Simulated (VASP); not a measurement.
# Fe2Si (I4/mcm) in VASP: settings compared

Fe2Si is run at these levels: PBE, LDA; tasks: single point.

Program: VASP 6.6.1. These are calculated values, not measurements. Logs are shortened: lines on timing, memory, paths and dates and some standing lists are left out, and cuts for length are marked.

### Step 1. The cell of the first run

The structure is tetragonal, space group I4/mcm (No. 140). The conventional cell has a = 5.651 Å, b = 5.651 Å, c = 4.700 Å, α = 90.00°, β = 90.00°, γ = 90.00°. Within 3.1 Å of Si (site symmetry 422) lie 2 Si at 2.35 Å and 8 Fe at 2.41 Å. Fe (site symmetry m2m) has 4 Si at 2.41 Å and 11 Fe at 2.65 to 3.01 Å within 3.2 Å.

### Step 2. Single point, PBE

Contents of INCAR:

```
SYSTEM = Fe2Si
PREC = Accurate
ENCUT = 600
EDIFF = 1E-6
ISMEAR = -1
SIGMA = 0.0204
LREAL = .FALSE.
LASPH = .TRUE.
NELM = 120
ALGO = Normal
ISIF = 2
LWAVE = .FALSE.
LCHARG = .TRUE.
GGA = PE
LELF = .TRUE.
LVHAR = .TRUE.
NBANDS = 29
GGA_COMPAT = .FALSE.
```

Contents of KPOINTS:

```
Automatic mesh
0
G
  5 5 5
  0 0 0
```

Contents of POSCAR:

```
Fe2Si
1.0
   -2.8255880000      2.8255880000      2.3499560000
    2.8255880000     -2.8255880000      2.3499560000
    2.8255880000      2.8255880000     -2.3499560000
Si Fe
2 4
Direct
    0.2500000000      0.2500000000      0.0000000000
    0.7500000000      0.7500000000      0.0000000000
    0.6661000000      0.1661000000      0.8322000000
    0.1661000000      0.3339000000      0.5000000000
    0.3339000000      0.8339000000      0.1678000000
    0.8339000000      0.6661000000      0.5000000000
```

Potentials or basis: VASP PAW PBE potentials, release 64 (Si, Fe).

The run is started by

```console
> cat potpaw_PBE.64/Si/POTCAR potpaw_PBE.64/Fe/POTCAR > POTCAR
> mpirun -np 1 vasp_std > vasp.out
```

OUTCAR:

```text
SYSTEM = Fe2Si
   PREC = Accurate
   ENCUT = 600
   EDIFF = 1E-6
   ISMEAR = -1
   LREAL = .FALSE.
   LASPH = .TRUE.
   NELM = 120
   ISIF = 2
   GGA = PE

 ion  position               nearest neighbor table
   1  0.250  0.250  0.000-   2 2.35   2 2.35   6 2.41   3 2.41   4 2.41   5 2.41   4 2.41   6 2.41
                             3 2.41   5 2.41
   2  0.750  0.750  0.000-   1 2.35   1 2.35   5 2.41   3 2.41   5 2.41   6 2.41   6 2.41   3 2.41
                             4 2.41   4 2.41
   3  0.666  0.166  0.832-   1 2.41   2 2.41   1 2.41   2 2.41   5 2.65   5 2.71   5 2.71   4 2.98
                             6 2.98   6 2.98   4 2.98   6 3.01   4 3.01   4 3.01   6 3.01
   4  0.166  0.334  0.500-   2 2.41   1 2.41   1 2.41   2 2.41   6 2.65   6 2.71   6 2.71   5 2.98
                             5 2.98   3 2.98   3 2.98   3 3.01   3 3.01   5 3.01   5 3.01
   5  0.334  0.834  0.168-   1 2.41   2 2.41   1 2.41   2 2.41   3 2.65   3 2.71   3 2.71   4 2.98
                             6 2.98   6 2.98   4 2.98   4 3.01   6 3.01   4 3.01   6 3.01
   6  0.834  0.666  0.500-   1 2.41   2 2.41   2 2.41   1 2.41   4 2.65   4 2.71   4 2.71   3 2.98
                             5 2.98   5 2.98   3 2.98   3 3.01   3 3.01   5 3.01   5 3.01

  LATTYP: Found a body centered tetragonal cell.
 ALAT       =     5.6511760000
 C/A-ratio  =     0.8316697268

  Lattice vectors:

 A1 = (  -2.8255880000,   2.8255880000,   2.3499560000)
 A2 = (   2.8255880000,  -2.8255880000,   2.3499560000)
 A3 = (   2.8255880000,   2.8255880000,  -2.3499560000)

Analysis of symmetry for initial positions (statically):
=====================================================================
 Subroutine PRICEL returns:
 Original cell was already a primitive cell.

 Routine SETGRP: Setting up the symmetry group for a
 body centered tetragonal supercell.

 Subroutine GETGRP returns: Found 16 space group operations
 (whereof  8 operations were pure point group operations)
 out of a pool of 16 trial point group operations.

The static configuration has the point symmetry C_4h.
 The point group associated with its full space group is D_4h.

Analysis of symmetry for dynamics (positions and initial velocities):
=====================================================================
 Subroutine PRICEL returns:
 Original cell was already a primitive cell.

 Routine SETGRP: Setting up the symmetry group for a
 body centered tetragonal supercell.

 Subroutine GETGRP returns: Found 16 space group operations
 (whereof  8 operations were pure point group operations)
 out of a pool of 16 trial point group operations.

The dynamic configuration has the point symmetry C_4h.
 The point group associated with its full space group is D_4h.

 Subroutine INISYM returns: Found 16 space group operations
 (whereof  8 operations are pure point group operations),
 and found     1 'primitive' translations

----------------------------------------------------------------------------------------

                                     Primitive cell

  volume of cell :      75.0477

  direct lattice vectors                    reciprocal lattice vectors
    -2.825588000  2.825588000  2.349956000     0.000000000  0.176954319  0.212769941
     2.825588000 -2.825588000  2.349956000     0.176954319  0.000000000  0.212769941
     2.825588000  2.825588000 -2.349956000     0.176954319  0.176954319  0.000000000

  length of vectors
     4.635751103  4.635751103  4.635751103     0.276737925  0.276737925  0.250251198

  position of ions in fractional coordinates (direct lattice)
     0.250000000  0.250000000  0.000000000
     0.750000000  0.750000000  0.000000000
     0.666100000  0.166100000  0.832200000
     0.166100000  0.333900000  0.500000000
     0.333900000  0.833900000  0.167800000
     0.833900000  0.666100000  0.500000000

  ion indices of the primitive-cell ions
   primitive index   ion index
                 1           1
                 2           2
                 3           3
                 4           4
                 5           5
                 6           6

----------------------------------------------------------------------------------------

 KPOINTS: Automatic mesh

Automatic generation of k-mesh.
 Grid dimensions read from file:
 generate k-points for:    5    5    5

 Generating k-lattice:

  Cartesian coordinates                     Fractional coordinates (reciprocal lattice)
     0.000000000  0.035390864  0.042553988     0.200000000  0.000000000  0.000000000
     0.035390864  0.000000000  0.042553988     0.000000000  0.200000000  0.000000000
     0.035390864  0.035390864  0.000000000     0.000000000  0.000000000  0.200000000

  Length of vectors
     0.055347585  0.055347585  0.050050240

  Shift w.r.t. Gamma in fractional coordinates (k-lattice)
     0.000000000  0.000000000  0.000000000

 Subroutine IBZKPT returns following result:
 ===========================================

 Found     18 irreducible k-points:

 Following reciprocal coordinates:
            Coordinates               Weight
  0.000000  0.000000  0.000000      1.000000
  0.200000  0.000000 -0.000000      8.000000
  0.400000  0.000000 -0.000000      8.000000
  0.200000  0.200000 -0.000000      8.000000
  0.400000  0.200000 -0.000000     16.000000
 -0.400000  0.200000  0.000000     16.000000
[... 10 lines left out ...]
 -0.400000  0.400000  0.400000      4.000000
 -0.400000 -0.400000  0.400000      2.000000
   k-points           NKPTS =     18   k-points in BZ     NKDIM =     18   number of bands    NBANDS=     29
   number of dos      NEDOS =    301   number of ions     NIONS =      6
   total plane-waves  NPLWV =  64000
   dimension x,y,z NGX =    40 NGY =   40 NGZ =   40
   dimension x,y,z NGXF=    80 NGYF=   80 NGZF=   80
   ions per type =               2   4
   NGX,Y,Z   is equivalent  to a cutoff of  14.34, 14.34, 14.34 a.u.
   NGXF,Y,Z  is equivalent  to a cutoff of  28.69, 28.69, 28.69 a.u.
 SYSTEM =  Fe2Si
   PREC   = accura    normal or accurate (medium, high low for compatibility)
   ISTART =      0    job   : 0-new  1-cont  2-samecut
   ICHARG =      2    charge: 1-file 2-atom 10-const
   ISPIN  =      1    spin polarized calculation?
   LNONCOLLINEAR =      F non collinear calculations
   LSORBIT =      F    spin-orbit coupling
   LASPH  =      T    aspherical Exc in radial PAW
   ENCUT  =  600.0 eV  44.10 Ry    6.64 a.u.   9.26  9.26  9.26*2*pi/ulx,y,z
   NELM   =    120;   NELMIN=  2; NELMDL= -5     # of ELM steps
   EDIFF  = 0.1E-05   stopping-criterion for ELM
   LREAL  =      F    real-space projection
   EDIFFG = 0.1E-04   stopping-criterion for IOM
   NSW    =      0    number of steps for IOM
   IBRION =     -1    ionic relax: 0-MD 1-quasi-New 2-CG
   NFREE  =      0    steps in history (QN), initial steepest desc. (CG)
   ISIF   =      2    stress and relaxation
   ISYM   =      2    0-nonsym 1-usesym 2-fastsym
   POTIM  = 0.5000    time-step for ionic-motion
   TEBEG  =    0.0;   TEEND  =   0.0 temperature during run
   PSTRESS=    0.0 pullay stress
   NELECT =      40.0000    total number of electrons
   NUPDOWN=      -1.0000    fix difference up-down
   EMIN   =  10.00;   EMAX   =-10.00  energy-range for DOS
   EFERMI =   0.00;   METHOD = LEGACY
   ISMEAR =    -1;   SIGMA  =   0.02  broadening in eV -4-tet -1-fermi 0-gaus
   EFERMI_NEDOS =   21; number of points for ismear=-14 and -15
   IALGO  =     38    algorithm
   IMIX   =      4    mixing-type and parameters
     AMIX     =   0.40;   BMIX     =  1.00
     AMIX_MAG =   1.60;   BMIX_MAG =  1.00
  volume/ion in A,a.u.               =      12.51        84.41
  Fermi-wavevector in a.u.,A,eV,Ry     =   1.327341  2.508310 23.971192  1.761833
  Thomas-Fermi vector in A             =   2.456660
   LORBIT       =      0    0 simple, 1 ext, 2 COOP (PROOUT), +10 PAW based schemes
   GGA     = PE    functional components
   LHFCALC =     F    Hartree Fock is set to
   AEXX    =    0.0000 exact exchange contribution
   IVDW    =     0    specifies the selected vdW correction
   LEPSILON=     F    determine dielectric tensor
   LRPA    =     F    only Hartree local field effects (RPA)
 non-spin polarized calculation
  energy-cutoff  :      600.00
  volume of cell :       75.05
 maximum number of plane-waves:      2537
 NGX is ok and might be reduce to    40
   NGX = 19   NGY = 19   NGZ = 19

 number of electron      40.0000001 magnetization

 Free energy of the ion-electron system (eV)
  ---------------------------------------------------
  ext. energy  EPLUGINS =         0.00000000
  ---------------------------------------------------
  free energy    TOTEN  =       -43.53139911 eV

  energy without entropy =      -43.51318568  energy(sigma->0) =      -43.52229239

 E-fermi :   6.8961     XC(G=0): -12.2648

 val. band max:        6.8801938531   @ k =  -0.2000   0.2000   0.0000
 cond. band min:       6.8974150755   @ k =  -0.2000   0.4000   0.2000
 fundamental gap:      0.0172212224
 Fermi energy:         6.8960800247

 k-point     1 :       0.0000    0.0000    0.0000
  band No.  band energies     occupation
      1      -5.0540      2.00000
      2       1.1528      2.00000
      3       1.9160      2.00000
      4       3.0844      2.00000
      5       3.0844      2.00000
      6       3.3773      2.00000
[... 21 lines left out ...]
     28       9.8077      0.00000
     29      10.0944      0.00000

 k-point     2 :       0.2000    0.0000   -0.0000
  band No.  band energies     occupation
      1      -4.6584      2.00000
      2      -0.2188      2.00000
      3       2.4612      2.00000
      4       2.8261      2.00000
      5       3.2028      2.00000
      6       3.9097      2.00000
[... 21 lines left out ...]
     28      10.4643      0.00000
     29      11.0178      0.00000

 k-point     3 :       0.4000    0.0000   -0.0000
  band No.  band energies     occupation
      1      -3.5493      2.00000
      2      -1.9605      2.00000
      3       2.2363      2.00000
      4       2.7113      2.00000
      5       2.9820      2.00000
      6       3.4434      2.00000
[... 446 lines left out ...]
      5       1.5728      2.00000
      6       4.0556      2.00000
[... 21 lines left out ...]
     28      12.5389      0.00000
     29      12.5444      0.00000

 k-point    18 :      -0.4000   -0.4000    0.4000
  band No.  band energies     occupation
      1      -3.1662      2.00000
      2      -1.1044      2.00000
      3       1.2085      2.00000
      4       1.2085      2.00000
      5       3.0460      2.00000
      6       3.8620      2.00000
[... 21 lines left out ...]
     28      11.6100      0.00000
     29      12.4456      0.00000

------------------------ aborting loop because EDIFF is reached ----------------------------------------

  FORCE on cell =-STRESS in cart. coord.  units (eV):
  Direction    XX          YY          ZZ          XY          YZ          ZX
  --------------------------------------------------------------------------------------
  -------------------------------------------------------------------------------------
  Total      -11.5307941    -11.5307941     -5.3285444      0.0000000      0.0000000      0.0000000
  in kB     -246.1684564   -246.1684564   -113.7579534      0.0000000      0.0000000      0.0000000
  external PRESSURE =    -202.0316221 kB  Pullay stress =       0.0000000 kB

 VOLUME and BASIS-vectors are now :
 -----------------------------------------------------------------------------
  energy-cutoff  :      600.00
  volume of cell :       75.05
      direct lattice vectors                 reciprocal lattice vectors
    -2.825588000  2.825588000  2.349956000     0.000000000  0.176954319  0.212769941
     2.825588000 -2.825588000  2.349956000     0.176954319  0.000000000  0.212769941
     2.825588000  2.825588000 -2.349956000     0.176954319  0.176954319  0.000000000

 POSITION                                       TOTAL-FORCE (eV/Angst)
 -----------------------------------------------------------------------------------
      0.00000      0.00000      1.17498        -0.000000     -0.000000     -0.000000
      0.00000      0.00000      3.52493        -0.000000     -0.000000     -0.000000
      0.93866      3.76425      0.00000        -0.319153     -0.319153      0.000000
      1.88693      0.93866      0.00000         0.319153     -0.319153     -0.000000
      1.88693     -0.93866      2.34996         0.319153      0.319153     -0.000000
      0.93866      1.88693      2.34996        -0.319153      0.319153      0.000000
 -----------------------------------------------------------------------------------
    total drift:                               -0.000000      0.000000     -0.000000

  FREE ENERGIE OF THE ION-ELECTRON SYSTEM (eV)
  ---------------------------------------------------
  free  energy   TOTEN  =       -43.5313991115 eV

  energy  without entropy=      -43.5131856778  energy(sigma->0) =      -43.52229239
```

Wall time 54 s (1 thread of Intel Xeon 6975P-C, shared host); peak memory 0.25 GiB.

Results:

```
Free energy            : -43.5314 eV
Pressure               : -20.2 GPa
Largest force          : 0.451 eV/Å
Band gap on the k mesh : zero (band 20 reaches 7.01 eV, above the bottom of band 21 at 6.72 eV)
```

Forces in eV/Å, atoms in the order of the input:
```
Si   0.000  0.000  0.000
Si   0.000  0.000  0.000
Fe  -0.319 -0.319  0.000
Fe   0.319 -0.319  0.000
Fe   0.319  0.319  0.000
Fe  -0.319  0.319  0.000
```

Levels at points of the mesh, in eV from the Fermi level:
| k point | band 17 | band 18 | band 19 | band 20 | band 21 | band 22 | band 23 | band 24 |
| --- | --- | --- | --- | --- | --- | --- | --- | --- |
| (0.00, 0.00, 0.00) | -0.63 | -0.51 | -0.27 | -0.27 | 0.16 | 0.95 | 1.43 | 1.43 |

### Step 3. Single point, LDA

Contents of INCAR:

```
  PREC = Accurate
  ENCUT = 600
  EDIFF = 1E-6
  ISMEAR = -1
  SIGMA = 0.0204
  LREAL = False
  LASPH = True
  NELM = 120
  ALGO = Normal
  ISIF = 2
  LWAVE = False
  LCHARG = False
  NBANDS = 29
  GGA_COMPAT = False
```

Contents of KPOINTS:

```
Automatic mesh
0
Gamma
  5 5 5
```

POSCAR is that of step 2.

Potentials or basis: VASP PAW LDA potentials, release 64 (Si, Fe).

The run is started by

```console
> cat potpaw_LDA.64/Si/POTCAR potpaw_LDA.64/Fe/POTCAR > POTCAR
> mpirun -np 1 vasp_std > vasp.out
```

OUTCAR:

```text
PREC = Accurate
   ENCUT = 600
   EDIFF = 1E-6
   ISMEAR = -1
   LREAL = False
   LASPH = True
   NELM = 120
   ISIF = 2

 ion  position               nearest neighbor table
   1  0.250  0.250  0.000-   2 2.35   2 2.35   6 2.41   3 2.41   4 2.41   5 2.41   4 2.41   6 2.41
                             3 2.41   5 2.41
   2  0.750  0.750  0.000-   1 2.35   1 2.35   5 2.41   3 2.41   5 2.41   6 2.41   6 2.41   3 2.41
                             4 2.41   4 2.41
   3  0.666  0.166  0.832-   1 2.41   2 2.41   1 2.41   2 2.41   5 2.65   5 2.71   5 2.71   4 2.98
                             6 2.98   6 2.98   4 2.98   6 3.01   4 3.01   4 3.01   6 3.01
   4  0.166  0.334  0.500-   2 2.41   1 2.41   1 2.41   2 2.41   6 2.65   6 2.71   6 2.71   5 2.98
                             5 2.98   3 2.98   3 2.98   3 3.01   3 3.01   5 3.01   5 3.01
   5  0.334  0.834  0.168-   1 2.41   2 2.41   1 2.41   2 2.41   3 2.65   3 2.71   3 2.71   4 2.98
                             6 2.98   6 2.98   4 2.98   4 3.01   6 3.01   4 3.01   6 3.01
   6  0.834  0.666  0.500-   1 2.41   2 2.41   2 2.41   1 2.41   4 2.65   4 2.71   4 2.71   3 2.98
                             5 2.98   5 2.98   3 2.98   3 3.01   3 3.01   5 3.01   5 3.01

  LATTYP: Found a body centered tetragonal cell.
 ALAT       =     5.6511760000
 C/A-ratio  =     0.8316697268

  Lattice vectors:

 A1 = (  -2.8255880000,   2.8255880000,   2.3499560000)
[... 188 lines left out ...]
  band No.  band energies     occupation
      1      -5.1218      2.00000
      2       1.0365      2.00000
      3       1.8389      2.00000
      4       2.9813      2.00000
      5       2.9813      2.00000
      6       3.2368      2.00000
[... 565 lines left out ...]
     28      11.5004      0.00000
     29      12.2879      0.00000

------------------------ aborting loop because EDIFF is reached ----------------------------------------

  FORCE on cell =-STRESS in cart. coord.  units (eV):
  Direction    XX          YY          ZZ          XY          YZ          ZX
  --------------------------------------------------------------------------------------
  -------------------------------------------------------------------------------------
  Total      -16.7262547    -16.7262547    -10.1973993      0.0000000     -0.0000000      0.0000000
  in kB     -357.0852327   -357.0852327   -217.7020970      0.0000000     -0.0000000      0.0000000
  external PRESSURE =    -310.6241875 kB  Pullay stress =       0.0000000 kB

 VOLUME and BASIS-vectors are now :
 -----------------------------------------------------------------------------
  energy-cutoff  :      600.00
  volume of cell :       75.05
      direct lattice vectors                 reciprocal lattice vectors
    -2.825588000  2.825588000  2.349956000     0.000000000  0.176954319  0.212769941
     2.825588000 -2.825588000  2.349956000     0.176954319  0.000000000  0.212769941
     2.825588000  2.825588000 -2.349956000     0.176954319  0.176954319  0.000000000

 POSITION                                       TOTAL-FORCE (eV/Angst)
 -----------------------------------------------------------------------------------
      0.00000      0.00000      1.17498         0.000000     -0.000000      0.000000
      0.00000      0.00000      3.52493         0.000000     -0.000000      0.000000
      0.93866      3.76425      0.00000        -0.256942     -0.256942      0.000000
      1.88693      0.93866      0.00000         0.256942     -0.256942      0.000000
      1.88693     -0.93866      2.34996         0.256942      0.256942     -0.000000
      0.93866      1.88693      2.34996        -0.256942      0.256942      0.000000
 -----------------------------------------------------------------------------------
    total drift:                               -0.000000      0.000000     -0.000000

  FREE ENERGIE OF THE ION-ELECTRON SYSTEM (eV)
  ---------------------------------------------------
  free  energy   TOTEN  =       -48.8468692591 eV

  energy  without entropy=      -48.8286799882  energy(sigma->0) =      -48.83777462
```

It took 51 s on 1 thread of Intel Xeon 6975P-C, shared host; peak memory 0.21 GiB.

Results:

```yaml
Free_energy: -48.8469 eV
Pressure: -31.1 GPa
Largest_force: 0.363 eV/Å
Band_gap_on_the_k_mesh: zero (band 20 reaches 6.86 eV, above the bottom of band 21 at 6.58 eV)
```

Forces on the atoms (eV/Å):
```
Si   0.000  0.000  0.000
Si   0.000  0.000  0.000
Fe  -0.257 -0.257  0.000
Fe   0.257 -0.257  0.000
Fe   0.257  0.257  0.000
Fe  -0.257  0.257  0.000
```

Stress tensor (GPa, compression positive):
```
-35.71   0.00   0.00
  0.00 -35.71   0.00
  0.00   0.00 -21.77
```

Levels at points of the mesh, in eV from the Fermi level:
```tsv
k point	band 16	band 17	band 18	band 19	band 20	band 21	band 22	band 23	band 24	band 25
(0.00, 0.00, 0.00)	-0.63	-0.63	-0.49	-0.28	-0.28	0.15	0.96	1.46	1.46	2.77
```

Spin polarisation is off, so any magnetic state and its effect on volume and gap are missing.
